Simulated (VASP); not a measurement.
# CsSc2 (P6/mmm) in VASP: notebook

Runs on CsSc2. Level: PBE. Tasks: single point, relaxation of cell and atoms.

All numbers are computed with VASP 6.6.1; they aren't measurements. Logs are shortened: lines on timing, memory, paths and dates and some standing lists are left out, and cuts for length are marked.

### Step 1. The cell of the first run

It takes space group P6/mmm (No. 191, hexagonal). The conventional cell has a = 6.107 Å, b = 6.107 Å, c = 3.334 Å, α = 90.00°, β = 90.00°, γ = 120.00°. Within 4.4 Å of Cs (site symmetry 6/mmm) lie 2 Cs at 3.33 Å and 12 Sc at 3.90 Å. Sc (site symmetry -6m2) has 5 Sc at 3.33 to 3.53 Å and 6 Cs at 3.90 Å within 4.4 Å.

### Step 2. Single point, PBE

Input file INCAR:

```
PREC = Accurate
ENCUT = 500
EDIFF = 1E-6
ISMEAR = 0
SIGMA = 0.1
LREAL = F
LASPH = T
NELM = 120
ALGO = Normal
ISIF = 2
LWAVE = F
LCHARG = T
GGA = PE
LELF = T
LVHAR = T
NBANDS = 22
GGA_COMPAT = F
```

Input file KPOINTS:

```
regular mesh
0
Gamma
  6 6 4
```

Input file POSCAR:

```
CsSc2
1.0
    6.1065546789      0.0000000000      0.0000000000
   -3.0532773394      5.2884314816      0.0000000000
    0.0000000000      0.0000000000      3.3341715879
Cs Sc
1 2
Direct
    0.0000000000      0.0000000000      0.0000000000
    0.3333333333      0.6666666667      0.5000000000
    0.6666666667      0.3333333333      0.5000000000
```

Potentials or basis: VASP PAW PBE potentials, release 64 (Cs_sv, Sc_sv).

Command:

```
$ cat potpaw_PBE.64/Cs_sv/POTCAR potpaw_PBE.64/Sc_sv/POTCAR > POTCAR
$ mpirun -np 1 vasp_std > vasp.out
```

OUTCAR:

```text
PREC = Accurate
   ENCUT = 500
   EDIFF = 1E-6
   ISMEAR = 0
   LREAL = F
   LASPH = T
   NELM = 120
   ISIF = 2
   GGA = PE

 ion  position               nearest neighbor table
   1  0.000  0.000  0.000-
   2  0.333  0.667  0.500-
   3  0.667  0.333  0.500-

  LATTYP: Found a hexagonal cell.
 ALAT       =     6.1065546789
 C/A-ratio  =     0.5459988100

  Lattice vectors:

 A1 = (   6.1065546789,   0.0000000000,   0.0000000000)
 A2 = (  -3.0532773394,   5.2884314816,   0.0000000000)
 A3 = (   0.0000000000,   0.0000000000,   3.3341715879)

Analysis of symmetry for initial positions (statically):
=====================================================================
 Subroutine PRICEL returns:
 Original cell was already a primitive cell.

 Routine SETGRP: Setting up the symmetry group for a
 hexagonal supercell.

 Subroutine GETGRP returns: Found 24 space group operations
 (whereof 24 operations were pure point group operations)
 out of a pool of 24 trial point group operations.

The static configuration has the point symmetry D_6h.

Analysis of symmetry for dynamics (positions and initial velocities):
=====================================================================
 Subroutine PRICEL returns:
 Original cell was already a primitive cell.

 Routine SETGRP: Setting up the symmetry group for a
 hexagonal supercell.

 Subroutine GETGRP returns: Found 24 space group operations
 (whereof 24 operations were pure point group operations)
 out of a pool of 24 trial point group operations.

The dynamic configuration has the point symmetry D_6h.

 Subroutine INISYM returns: Found 24 space group operations
 (whereof 24 operations are pure point group operations),
 and found     1 'primitive' translations

----------------------------------------------------------------------------------------

                                     Primitive cell

  volume of cell :     107.6741

  direct lattice vectors                    reciprocal lattice vectors
     6.106554679  0.000000000  0.000000000     0.163758462  0.094545992  0.000000000
    -3.053277339  5.288431482  0.000000000     0.000000000  0.189091984  0.000000000
     0.000000000  0.000000000  3.334171588     0.000000000  0.000000000  0.299924576

  length of vectors
     6.106554679  6.106554679  3.334171588     0.189091984  0.189091984  0.299924576

  position of ions in fractional coordinates (direct lattice)
     0.000000000  0.000000000  0.000000000
     0.333333333  0.666666667  0.500000000
     0.666666667  0.333333333  0.500000000

  ion indices of the primitive-cell ions
   primitive index   ion index
                 1           1
                 2           2
                 3           3

----------------------------------------------------------------------------------------

 KPOINTS: regular mesh

Automatic generation of k-mesh.
 Grid dimensions read from file:
 generate k-points for:    6    6    4

 Generating k-lattice:

  Cartesian coordinates                     Fractional coordinates (reciprocal lattice)
     0.027293077  0.015757665  0.000000000     0.166666667  0.000000000  0.000000000
     0.000000000  0.031515331  0.000000000     0.000000000  0.166666667  0.000000000
     0.000000000  0.000000000  0.074981144     0.000000000  0.000000000  0.250000000

  Length of vectors
     0.031515331  0.031515331  0.074981144

  Shift w.r.t. Gamma in fractional coordinates (k-lattice)
     0.000000000  0.000000000  0.000000000

 Subroutine IBZKPT returns following result:
 ===========================================

 Found     21 irreducible k-points:

 Following reciprocal coordinates:
            Coordinates               Weight
  0.000000  0.000000  0.000000      1.000000
  0.166667  0.000000  0.000000      6.000000
  0.333333 -0.000000  0.000000      6.000000
  0.500000  0.000000  0.000000      3.000000
  0.166667  0.166667  0.000000      6.000000
  0.333333  0.166667  0.000000     12.000000
[... 13 lines left out ...]
  0.333333  0.166667  0.500000     12.000000
  0.333333  0.333333  0.500000      2.000000
   k-points           NKPTS =     21   k-points in BZ     NKDIM =     21   number of bands    NBANDS=     22
   number of dos      NEDOS =    301   number of ions     NIONS =      3
   total plane-waves  NPLWV =  55296
   dimension x,y,z NGX =    48 NGY =   48 NGZ =   24
   dimension x,y,z NGXF=    96 NGYF=   96 NGZF=   48
   ions per type =               1   2
   NGX,Y,Z   is equivalent  to a cutoff of  13.07, 13.07, 11.97 a.u.
   NGXF,Y,Z  is equivalent  to a cutoff of  26.14, 26.14, 23.93 a.u.
 SYSTEM =  unknown system
   PREC   = accura    normal or accurate (medium, high low for compatibility)
   ISTART =      0    job   : 0-new  1-cont  2-samecut
   ICHARG =      2    charge: 1-file 2-atom 10-const
   ISPIN  =      1    spin polarized calculation?
   LNONCOLLINEAR =      F non collinear calculations
   LSORBIT =      F    spin-orbit coupling
   LASPH  =      T    aspherical Exc in radial PAW
   ENCUT  =  500.0 eV  36.75 Ry    6.06 a.u.  11.13 11.13  6.08*2*pi/ulx,y,z
   NELM   =    120;   NELMIN=  2; NELMDL= -5     # of ELM steps
   EDIFF  = 0.1E-05   stopping-criterion for ELM
   LREAL  =      F    real-space projection
   EDIFFG = 0.1E-04   stopping-criterion for IOM
   NSW    =      0    number of steps for IOM
   IBRION =     -1    ionic relax: 0-MD 1-quasi-New 2-CG
   NFREE  =      0    steps in history (QN), initial steepest desc. (CG)
   ISIF   =      2    stress and relaxation
   ISYM   =      2    0-nonsym 1-usesym 2-fastsym
   POTIM  = 0.5000    time-step for ionic-motion
   TEBEG  =    0.0;   TEEND  =   0.0 temperature during run
   PSTRESS=    0.0 pullay stress
   NELECT =      31.0000    total number of electrons
   NUPDOWN=      -1.0000    fix difference up-down
   EMIN   =  10.00;   EMAX   =-10.00  energy-range for DOS
   EFERMI =   0.00;   METHOD = LEGACY
   ISMEAR =     0;   SIGMA  =   0.10  broadening in eV -4-tet -1-fermi 0-gaus
   EFERMI_NEDOS =   21; number of points for ismear=-14 and -15
   IALGO  =     38    algorithm
   IMIX   =      4    mixing-type and parameters
     AMIX     =   0.40;   BMIX     =  1.00
     AMIX_MAG =   1.60;   BMIX_MAG =  1.00
  volume/ion in A,a.u.               =      35.89       242.21
  Fermi-wavevector in a.u.,A,eV,Ry     =   1.080998  2.042791 15.899189  1.168557
  Thomas-Fermi vector in A             =   2.217004
   LORBIT       =      0    0 simple, 1 ext, 2 COOP (PROOUT), +10 PAW based schemes
   GGA     = PE    functional components
   LHFCALC =     F    Hartree Fock is set to
   AEXX    =    0.0000 exact exchange contribution
   IVDW    =     0    specifies the selected vdW correction
   LEPSILON=     F    determine dielectric tensor
   LRPA    =     F    only Hartree local field effects (RPA)
 non-spin polarized calculation
 Gauss-broadening in eV      SIGMA  =   0.10
  energy-cutoff  :      500.00
  volume of cell :      107.67
 maximum number of plane-waves:      2760
 NGX is ok and might be reduce to    48

 number of electron      30.9999993 magnetization

 Free energy of the ion-electron system (eV)
  ---------------------------------------------------
  ext. energy  EPLUGINS =         0.00000000
  ---------------------------------------------------
  free energy    TOTEN  =       -10.51623023 eV

  energy without entropy =      -10.48064692  energy(sigma->0) =      -10.49843858

 E-fermi :   2.8221     XC(G=0):  -8.7698

 val. band max:        2.8110893094   @ k =   0.5000   0.0000   0.2500
 cond. band min:       2.8248048845   @ k =   0.1667   0.0000   0.0000
 fundamental gap:      0.0137155751
 Fermi energy:         2.8221341849

 k-point     1 :       0.0000    0.0000    0.0000
  band No.  band energies     occupation
      1     -47.5314      2.00000
      2     -47.5208      2.00000
      3     -26.1802      2.00000
      4     -26.1802      2.00000
      5     -26.1179      2.00000
      6     -26.1179      2.00000
[... 14 lines left out ...]
     21       4.4698      0.00000
     22       4.6414      0.00000

 k-point     2 :       0.1667    0.0000    0.0000
  band No.  band energies     occupation
      1     -47.5308      2.00000
      2     -47.5214      2.00000
      3     -26.1815      2.00000
      4     -26.1771      2.00000
      5     -26.1211      2.00000
      6     -26.1166      2.00000
[... 14 lines left out ...]
     21       4.5570      0.00000
     22       4.6158      0.00000

 k-point     3 :       0.3333   -0.0000    0.0000
  band No.  band energies     occupation
      1     -47.5292      2.00000
      2     -47.5230      2.00000
      3     -26.1839      2.00000
      4     -26.1697      2.00000
      5     -26.1289      2.00000
      6     -26.1142      2.00000
[... 14 lines left out ...]
     21       4.5709      0.00000
     22       4.7118      0.00000

 k-point     4 :       0.5000    0.0000    0.0000
  band No.  band energies     occupation
      1     -47.5278      2.00000
      2     -47.5243      2.00000
      3     -26.1850      2.00000
      4     -26.1647      2.00000
      5     -26.1341      2.00000
      6     -26.1131      2.00000
[... 14 lines left out ...]
     21       4.5509      0.00000
     22       4.7332      0.00000

 k-point     5 :       0.1667    0.1667    0.0000
  band No.  band energies     occupation
      1     -47.5296      2.00000
      2     -47.5225      2.00000
      3     -26.1838      2.00000
      4     -26.1710      2.00000
      5     -26.1274      2.00000
      6     -26.1144      2.00000
[... 342 lines left out ...]
 k-point    19 :       0.1667    0.1667    0.5000
  band No.  band energies     occupation
      1     -47.5152      2.00000
      2     -47.5083      2.00000
      3     -26.1803      2.00000
      4     -26.1695      2.00000
      5     -26.1659      2.00000
      6     -26.1538      2.00000
[... 14 lines left out ...]
     21       4.1708      0.00000
     22       4.2912      0.00000

 k-point    20 :       0.3333    0.1667    0.5000
  band No.  band energies     occupation
      1     -47.5135      2.00000
      2     -47.5100      2.00000
      3     -26.1775      2.00000
      4     -26.1722      2.00000
      5     -26.1680      2.00000
      6     -26.1449      2.00000
[... 14 lines left out ...]
     21       4.3531      0.00000
     22       4.6180      0.00000

 k-point    21 :       0.3333    0.3333    0.5000
  band No.  band energies     occupation
      1     -47.5118      2.00000
      2     -47.5118      2.00000
      3     -26.1749      2.00000
      4     -26.1749      2.00000
      5     -26.1694      2.00000
      6     -26.1329      2.00000
[... 14 lines left out ...]
     21       4.0334      0.00000
     22       4.7238      0.00000

------------------------ aborting loop because EDIFF is reached ----------------------------------------

  FORCE on cell =-STRESS in cart. coord.  units (eV):
  Direction    XX          YY          ZZ          XY          YZ          ZX
  --------------------------------------------------------------------------------------
  -------------------------------------------------------------------------------------
  Total       -0.2324683     -0.2324683      0.0022532     -0.0000000      0.0000000      0.0000000
  in kB       -3.4591012     -3.4591012      0.0335268     -0.0000000      0.0000000      0.0000000
  external PRESSURE =      -2.2948919 kB  Pullay stress =       0.0000000 kB

 VOLUME and BASIS-vectors are now :
 -----------------------------------------------------------------------------
  energy-cutoff  :      500.00
  volume of cell :      107.67
      direct lattice vectors                 reciprocal lattice vectors
     6.106554679  0.000000000  0.000000000     0.163758462  0.094545992  0.000000000
    -3.053277339  5.288431482  0.000000000     0.000000000  0.189091984  0.000000000
     0.000000000  0.000000000  3.334171588     0.000000000  0.000000000  0.299924576

 POSITION                                       TOTAL-FORCE (eV/Angst)
 -----------------------------------------------------------------------------------
      0.00000      0.00000      0.00000         0.000000      0.000000      0.000000
     -0.00000      3.52562      1.66709         0.000000     -0.000000      0.000000
      3.05328      1.76281      1.66709        -0.000000      0.000000      0.000000
 -----------------------------------------------------------------------------------
    total drift:                               -0.000000      0.000000     -0.000000

  FREE ENERGIE OF THE ION-ELECTRON SYSTEM (eV)
  ---------------------------------------------------
  free  energy   TOTEN  =       -10.5162302342 eV

  energy  without entropy=      -10.4806469245  energy(sigma->0) =      -10.49843858
```

It took 59 s on 1 thread of Intel Xeon 8481C, shared host; peak memory 0.24 GiB.

What came out:

* Free energy: -10.5162 eV
* Pressure: -0.2 GPa
* Band gap on the k mesh: zero (an odd number of electrons rules out a gap without spin polarisation)

Caveat: the k points lie up to 0.47 Å⁻¹ apart, too coarse for converged energies and pressures of a metal; spin-orbit coupling is left out, which moves the levels of the heavy elements.

[end of part 1 of 2]

The gap in the log of VASP goes by the Fermi energy; the results here count the filled bands.